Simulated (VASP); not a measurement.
Runs of VASP 6.6.1 on Mg2SO. The structure is tetragonal, space group P-4m2 (No. 115). Conventional cell: a = 3.675 Å, b = 3.675 Å, c = 4.884 Å, α = 90.00°, β = 90.00°, γ = 90.00°. O (site symmetry -4m2) has 4 Mg at 2.06 Å within 2.7 Å. Within 2.7 Å of Mg (site symmetry 2mm) lie 2 O at 2.06 Å and 2 S at 2.38 Å. Within 3.2 Å of S (site symmetry -4m2) lie 4 Mg at 2.38 Å. 

```csv
level,potentials or basis,k mesh,cutoff (eV),gap on the mesh (eV),pressure (GPa),largest force (eV/Å)
PBE,"VASP PAW PBE potentials, release 64 (O, Mg, S)",4 × 4 × 4,600,1.61,1.7,0.02
r2SCAN,"VASP PAW PBE potentials, release 64 (O, Mg, S)",4 × 4 × 2,660,2.14,-0.4,0.05
LDA,"VASP PAW LDA potentials, release 64 (O, Mg, S)",4 × 4 × 2,600,1.40,(b),0.02
PBE,"VASP PAW PBE potentials, release 64 (O, Mg, S)",4 × 4 × 2,600,(a),(c),0.07
```

Alike in all rows: no spin polarisation; cell a = 3.675, b = 3.675, c = 4.884 Å, 4 atoms; smearing gaussian 0.01 eV.

Q: Fill in the values left out.

A: (a) 1.58; (b) -3.5; (c) 1.8.

Caveats: all runs use coarse meshes; the PAW data sets were made with another functional, which shifts forces and pressure a little (at least some runs).

A k mesh can miss the band edges.

Wall time of the runs with 4 atoms in the input: LDA single point, 16 s; PBE single point (2 runs), 20 to 29 s each; r2SCAN single point, 71 s. They ran on one MPI rank of Intel Xeon Platinum 8488C (Sapphire Rapids). Launch command: `mpirun -np 1 vasp_std > vasp.out`. The times give a sense of scale, and aren't a controlled comparison. The hosts were shared, so the times are rough.
